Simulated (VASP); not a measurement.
# Sr2SO: single point with PBE

Sr2SO:

```
O S Sr
1.0
     2.01865    1.16547    6.69055
    -2.01865    1.16547    6.69055
     0.00000   -2.33094    6.69055
O S Sr
1 1 2
Direct
  0.00000 0.00000 0.00000
  0.50000 0.50000 0.50000
  0.26034 0.26034 0.26034
  0.73966 0.73966 0.73966
```

| Quantity | Value |
| --- | --- |
| Program | VASP 6.6.1 |
| Task | single point |
| Functional | PBE |
| Potentials or basis | VASP PAW PBE potentials, release 64 (O, S, Sr_sv) |
| Cutoff | 520 eV |
| k mesh | 6 × 6 × 6 |
| Occupations | gaussian, width 0.01 eV |
| Spin | no spin polarisation |

The pressure is -3.0 GPa. The largest force is 0.114 eV/Å and the band gap on the k mesh is 2.53 eV (least direct gap 2.72 eV).

Forces on the atoms (eV/Å):
```
O    0.000  0.000  0.000
S    0.000  0.000  0.000
Sr   0.000  0.000 -0.114
Sr   0.000  0.000  0.114
```

Stress tensor (GPa, compression positive):
```
-2.96  0.00  0.00
 0.00 -2.96  0.00
 0.00  0.00 -3.04
```

Levels at points of the mesh, in eV from the valence-band top:
| k point | band 13 | band 14 | band 15 | band 16 | band 17 | band 18 | band 19 | band 20 |
| --- | --- | --- | --- | --- | --- | --- | --- | --- |
| (0.00, 0.00, 0.00) | -1.34 | -0.37 | 0.00 | 0.00 | 2.72 | 4.64 | 4.74 | 4.74 |
| (0.50, 0.00, 0.00) | -1.28 | -1.17 | -1.08 | -0.57 | 3.80 | 3.90 | 5.37 | 6.51 |
| (0.50, 0.50, 0.00) | -1.29 | -1.17 | -0.67 | -0.43 | 2.53 | 5.54 | 5.63 | 6.17 |
| (0.50, 0.50, 0.50) | -1.19 | -1.19 | -0.24 | -0.24 | 3.94 | 4.35 | 5.36 | 5.51 |

Wall time 2.1 min on 1 thread of Intel(R) Xeon(R) 6975P-C (Granite Rapids), with other jobs on the host, peak memory 0.39 GiB.

A k mesh can miss the band edges.
